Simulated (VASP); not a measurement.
# Ba2H3NO6 in VASP: single point with PBE

Aim: the single point of Ba2H3NO6 with PBE.

Everything below comes from runs of VASP 6.6.1. Logs are shortened: lines on timing, memory, paths and dates and some standing lists are left out, and cuts for length are marked.

## Step 1: The cell of the first run

The typed cell holds 12 atoms: a = 6.889 Å, b = 6.889 Å, c = 3.793 Å, α = 90.00°, β = 90.00°, γ = 60.00°.

## Step 2: Single point, PBE

INCAR

```
SYSTEM = Ba2H3NO6
PREC = Accurate
ENCUT = 520
EDIFF = 1E-6
ISMEAR = -1
SIGMA = 0.0273
LREAL = .FALSE.
LASPH = .TRUE.
NELM = 100
ALGO = Normal
ISIF = 2
LWAVE = .FALSE.
LCHARG = .FALSE.
GGA = PE
NBANDS = 44
```

KPOINTS

```
Automatic mesh
0
G
  6 6 8
  0 0 0
```

POSCAR

```
Ba2H3NO6
1.0
    3.4445310000      5.9661020000      0.0000000000
   -3.4445310000      5.9661020000      0.0000000000
    0.0000000000      0.0000000000      3.7929790000
Ba O N H
2 6 1 3
Direct
    0.3333000000      0.3334000000      0.0000000000
    0.6667000000      0.6666000000      0.0000000000
    0.1796000000      0.0000000000      0.0000000000
    0.0000000000      0.8204000000      0.0000000000
    0.8204000000      0.1796000000      0.0000000000
    0.4486000000      0.5514000000      0.5000000000
    0.5514000000      0.0000000000      0.5000000000
    0.0000000000      0.4486000000      0.5000000000
    0.0000000000      0.0000000000      0.0000000000
    0.3081610000      0.6918390000      0.5000000000
    0.6918390000      0.0000000000      0.5000000000
    0.0000000000      0.3081610000      0.5000000000
```

Potentials or basis: VASP PAW PBE potentials, release 64 (Ba_sv, O, N, H).

On the command line:

```console
cat potpaw_PBE.64/Ba_sv/POTCAR potpaw_PBE.64/O/POTCAR potpaw_PBE.64/N/POTCAR potpaw_PBE.64/H/POTCAR > POTCAR
mpirun -np 1 vasp_std > vasp.out
```

OUTCAR:

```text
SYSTEM = Ba2H3NO6
   PREC = Accurate
   ENCUT = 520
   EDIFF = 1E-6
   ISMEAR = -1
   LREAL = .FALSE.
   LASPH = .TRUE.
   NELM = 100
   ISIF = 2
   GGA = PE

 ion  position               nearest neighbor table
   1  0.333  0.333  0.000-   6 2.77   6 2.77   8 2.77   8 2.77   7 2.77   7 2.77   4 2.97   5 2.97
                             3 2.97   2 3.98   2 3.98   2 3.98
   2  0.667  0.667  0.000-   8 2.77   8 2.77   6 2.77   6 2.77   7 2.77   7 2.77   5 2.97   4 2.97
                             3 2.97   1 3.98   1 3.98   1 3.98
   3  0.180  0.000  0.000-   9 1.24   1 2.97   2 2.97
   4  0.000  0.820  0.000-   9 1.24   1 2.97   2 2.97
   5  0.820  0.180  0.000-   9 1.24   2 2.97   1 2.97
   6  0.449  0.551  0.500-  10 0.97   1 2.77   1 2.77   2 2.77   2 2.77
   7  0.551  0.000  0.500-  11 0.97   2 2.77   2 2.77   1 2.77   1 2.77
   8  0.000  0.449  0.500-  12 0.97   2 2.77   2 2.77   1 2.77   1 2.77
   9  0.000  0.000  0.000-   3 1.24   4 1.24   5 1.24
  10  0.308  0.692  0.500-   6 0.97
  11  0.692  0.000  0.500-   7 0.97
  12  0.000  0.308  0.500-   8 0.97

  LATTYP: Found a hexagonal cell.
 ALAT       =     6.8890613936
 C/A-ratio  =     0.5505799387

  Lattice vectors:

 A1 = (   3.4445310000,  -5.9661020000,   0.0000000000)
 A2 = (   3.4445310000,   5.9661020000,   0.0000000000)
 A3 = (   0.0000000000,   0.0000000000,   3.7929790000)

Analysis of symmetry for initial positions (statically):
=====================================================================
 Subroutine PRICEL returns:
 Original cell was already a primitive cell.

 Routine SETGRP: Setting up the symmetry group for a
 hexagonal supercell.

 Subroutine GETGRP returns: Found  4 space group operations
 (whereof  4 operations were pure point group operations)
 out of a pool of 24 trial point group operations.

The static configuration has the point symmetry C_2v.

Analysis of symmetry for dynamics (positions and initial velocities):
=====================================================================
 Subroutine PRICEL returns:
 Original cell was already a primitive cell.

 Routine SETGRP: Setting up the symmetry group for a
 hexagonal supercell.

 Subroutine GETGRP returns: Found  4 space group operations
 (whereof  4 operations were pure point group operations)
 out of a pool of 24 trial point group operations.

The dynamic configuration has the point symmetry C_2v.

 Subroutine INISYM returns: Found  4 space group operations
 (whereof  4 operations are pure point group operations),
 and found     1 'primitive' translations

----------------------------------------------------------------------------------------

                                     Primitive cell

  volume of cell :     155.8946

  direct lattice vectors                    reciprocal lattice vectors
     3.444531000  5.966102000  0.000000000     0.145157643  0.083806814  0.000000000
    -3.444531000  5.966102000  0.000000000    -0.145157643  0.083806814  0.000000000
     0.000000000  0.000000000  3.792979000     0.000000000  0.000000000  0.263645014

  length of vectors
     6.889061394  6.889061394  3.792979000     0.167613613  0.167613613  0.263645014

  position of ions in fractional coordinates (direct lattice)
     0.333300000  0.333400000  0.000000000
     0.666700000  0.666600000  0.000000000
     0.179600000  1.000000000  0.000000000
     1.000000000  0.820400000  0.000000000
     0.820400000  0.179600000  0.000000000
     0.448600000  0.551400000  0.500000000
     0.551400000  1.000000000  0.500000000
     1.000000000  0.448600000  0.500000000
     0.000000000  0.000000000  0.000000000
     0.308161000  0.691839000  0.500000000
     0.691839000  1.000000000  0.500000000
     1.000000000  0.308161000  0.500000000

  ion indices of the primitive-cell ions
   primitive index   ion index
                 1           1
                 2           2
                 3           3
                 4           4
                 5           5
                 6           6
                 7           7
                 8           8
                 9           9
                10          10
                11          11
                12          12

----------------------------------------------------------------------------------------

 KPOINTS: Automatic mesh

Automatic generation of k-mesh.
 Grid dimensions read from file:
 generate k-points for:    6    6    8

 Generating k-lattice:

  Cartesian coordinates                     Fractional coordinates (reciprocal lattice)
     0.024192940  0.013967802  0.000000000     0.166666667  0.000000000  0.000000000
    -0.024192940  0.013967802  0.000000000     0.000000000  0.166666667  0.000000000
     0.000000000  0.000000000  0.032955627     0.000000000  0.000000000  0.125000000

  Length of vectors
     0.027935602  0.027935602  0.032955627

  Shift w.r.t. Gamma in fractional coordinates (k-lattice)
     0.000000000  0.000000000  0.000000000

 Subroutine IBZKPT returns following result:
 ===========================================

 Found     65 irreducible k-points:

 Following reciprocal coordinates:
            Coordinates               Weight
  0.000000  0.000000  0.000000      1.000000
  0.166667  0.000000  0.000000      4.000000
  0.000000  0.166667  0.000000      2.000000
  0.333333 -0.000000  0.000000      4.000000
 -0.000000  0.333333  0.000000      2.000000
  0.500000 -0.000000  0.000000      2.000000
[... 16 lines left out ...]
  0.500000  0.166667  0.125000      8.000000
  0.333333  0.500000  0.125000      8.000000
 [... further k-points ...]
   k-points           NKPTS =     65   k-points in BZ     NKDIM =     65   number of bands    NBANDS=     44
   number of dos      NEDOS =    301   number of ions     NIONS =     12
   total plane-waves  NPLWV =  81648
   dimension x,y,z NGX =    54 NGY =   54 NGZ =   28
   dimension x,y,z NGXF=   108 NGYF=  108 NGZF=   56
   ions per type =               2   6   1   3
   NGX,Y,Z   is equivalent  to a cutoff of  13.03, 13.03, 12.27 a.u.
   NGXF,Y,Z  is equivalent  to a cutoff of  26.06, 26.06, 24.54 a.u.
 SYSTEM =  Ba2H3NO6
   PREC   = accura    normal or accurate (medium, high low for compatibility)
   ISTART =      0    job   : 0-new  1-cont  2-samecut
   ICHARG =      2    charge: 1-file 2-atom 10-const
   ISPIN  =      1    spin polarized calculation?
   LNONCOLLINEAR =      F non collinear calculations
   LSORBIT =      F    spin-orbit coupling
   LASPH  =      T    aspherical Exc in radial PAW
   ENCUT  =  520.0 eV  38.22 Ry    6.18 a.u.  12.81 12.81  7.05*2*pi/ulx,y,z
   NELM   =    100;   NELMIN=  2; NELMDL= -5     # of ELM steps
   EDIFF  = 0.1E-05   stopping-criterion for ELM
   LREAL  =      F    real-space projection
   EDIFFG = 0.1E-04   stopping-criterion for IOM
   NSW    =      0    number of steps for IOM
   IBRION =     -1    ionic relax: 0-MD 1-quasi-New 2-CG
   NFREE  =      0    steps in history (QN), initial steepest desc. (CG)
   ISIF   =      2    stress and relaxation
   ISYM   =      2    0-nonsym 1-usesym 2-fastsym
   POTIM  = 0.5000    time-step for ionic-motion
   TEBEG  =    0.0;   TEEND  =   0.0 temperature during run
   PSTRESS=    0.0 pullay stress
   NELECT =      64.0000    total number of electrons
   NUPDOWN=      -1.0000    fix difference up-down
   EMIN   =  10.00;   EMAX   =-10.00  energy-range for DOS
   EFERMI =   0.00;   METHOD = LEGACY
   ISMEAR =    -1;   SIGMA  =   0.03  broadening in eV -4-tet -1-fermi 0-gaus
   EFERMI_NEDOS =   21; number of points for ismear=-14 and -15
   IALGO  =     38    algorithm
   IMIX   =      4    mixing-type and parameters
     AMIX     =   0.40;   BMIX     =  1.00
     AMIX_MAG =   1.60;   BMIX_MAG =  1.00
  volume/ion in A,a.u.               =      12.99        87.67
  Fermi-wavevector in a.u.,A,eV,Ry     =   1.216721  2.299270 20.142208  1.480411
  Thomas-Fermi vector in A             =   2.352066
   LORBIT       =      0    0 simple, 1 ext, 2 COOP (PROOUT), +10 PAW based schemes
   GGA     = PE    functional components
   LHFCALC =     F    Hartree Fock is set to
   AEXX    =    0.0000 exact exchange contribution
   IVDW    =     0    specifies the selected vdW correction
   LEPSILON=     F    determine dielectric tensor
   LRPA    =     F    only Hartree local field effects (RPA)
 non-spin polarized calculation
  energy-cutoff  :      520.00
  volume of cell :      155.89
 maximum number of plane-waves:      4242
 NGX is ok and might be reduce to    54

 number of electron      63.9999980 magnetization

 Free energy of the ion-electron system (eV)
  ---------------------------------------------------
  ext. energy  EPLUGINS =         0.00000000
  ---------------------------------------------------
  free energy    TOTEN  =       -70.33942413 eV

  energy without entropy =      -70.33942413  energy(sigma->0) =      -70.33942413

 E-fermi :   0.8849     XC(G=0):  -9.1919

 val. band max:        0.2930119382   @ k =   0.0000   0.0000   0.5000
 cond. band min:       3.2268321584   @ k =   0.0000   0.0000   0.5000
 fundamental gap:      2.9338202202
 Fermi energy:         0.8849441368

 k-point     1 :       0.0000    0.0000    0.0000
  band No.  band energies     occupation
      1     -26.5256      2.00000
      2     -24.4156      2.00000
      3     -24.2843      2.00000
      4     -20.7435      2.00000
      5     -20.7433      2.00000
      6     -16.8266      2.00000
[... 36 lines left out ...]
     43       9.0271      0.00000
     44       9.5951      0.00000
[... 1040 lines left out ...]
      4     -20.7395      2.00000
      5     -20.7342      2.00000
      6     -16.8077      2.00000
[... 36 lines left out ...]
     43       9.5160      0.00000
     44       9.6214      0.00000

 [... further k-points ...]

------------------------ aborting loop because EDIFF is reached ----------------------------------------

  FORCE on cell =-STRESS in cart. coord.  units (eV):
  Direction    XX          YY          ZZ          XY          YZ          ZX
  --------------------------------------------------------------------------------------
  -------------------------------------------------------------------------------------
  Total        7.6314706      7.6350950      2.9063961      0.0031404      0.0000000      0.0000000
  in kB       78.4309743     78.4682236     29.8699279      0.0322748      0.0000000      0.0000000
  external PRESSURE =      62.2563753 kB  Pullay stress =       0.0000000 kB

 VOLUME and BASIS-vectors are now :
 -----------------------------------------------------------------------------
  energy-cutoff  :      520.00
  volume of cell :      155.89
      direct lattice vectors                 reciprocal lattice vectors
     3.444531000  5.966102000  0.000000000     0.145157643  0.083806814  0.000000000
    -3.444531000  5.966102000  0.000000000    -0.145157643  0.083806814  0.000000000
     0.000000000  0.000000000  3.792979000     0.000000000  0.000000000  0.263645014

 POSITION                                       TOTAL-FORCE (eV/Angst)
 -----------------------------------------------------------------------------------
     -0.00034      3.97760      0.00000         0.003356     -0.001745      0.000000
      0.00034      7.95460      0.00000        -0.003189      0.002034      0.000000
      0.61864      1.07151      0.00000         1.095013      1.896618      0.000000
     -2.82589      4.89459      0.00000         1.095004     -1.896989      0.000000
      2.20726      5.96610      0.00000        -2.190343     -0.000194      0.000000
     -0.35410      5.96610      1.89649         0.331391     -0.000160      0.000000
      1.89931      3.28971      1.89649        -0.166011     -0.287540      0.000000
     -1.54522      2.67639      1.89649        -0.165834      0.286913      0.000000
      0.00000      0.00000      0.00000         0.000348      0.000604      0.000000
     -1.32159      5.96610      1.89649        -0.387351      0.000480      0.000000
      2.38306      4.12758      1.89649         0.193525      0.335195      0.000000
     -1.06147      1.83852      1.89649         0.194091     -0.335216      0.000000
 -----------------------------------------------------------------------------------
    total drift:                               -0.000015     -0.000032      0.000000

  FREE ENERGIE OF THE ION-ELECTRON SYSTEM (eV)
  ---------------------------------------------------
  free  energy   TOTEN  =       -70.3394241309 eV

  energy  without entropy=      -70.3394241309  energy(sigma->0) =      -70.33942413
```

Run time: 5.6 min. Hardware: 1 thread of Intel Xeon Platinum 8488C (Sapphire Rapids), shared host; peak memory 0.53 GiB.

What came out:

| Quantity | Value |
| --- | --- |
| Free energy | -70.3394 eV |
| Pressure | 6.2 GPa |
| Largest force | 2.190 eV/Å |
| Band gap on the k mesh | 2.93 eV |

Forces on the atoms (eV/Å):
```
Ba   0.003 -0.002  0.000
Ba  -0.003  0.002  0.000
O    1.095  1.897  0.000
O    1.095 -1.897  0.000
O   -2.190  0.000  0.000
O    0.331  0.000  0.000
O   -0.166 -0.288  0.000
O   -0.166  0.287  0.000
N    0.000  0.001  0.000
H   -0.387  0.000  0.000
H    0.194  0.335  0.000
H    0.194 -0.335  0.000
```

Caveat: the standard files for N, O and F lose accuracy on very short bonds; the cell stands under pressure; spin-orbit coupling is left out, which moves the levels of the heavy elements; forces of over 1 eV/Å act on the atoms, so gaps and moduli don't describe the material at rest.
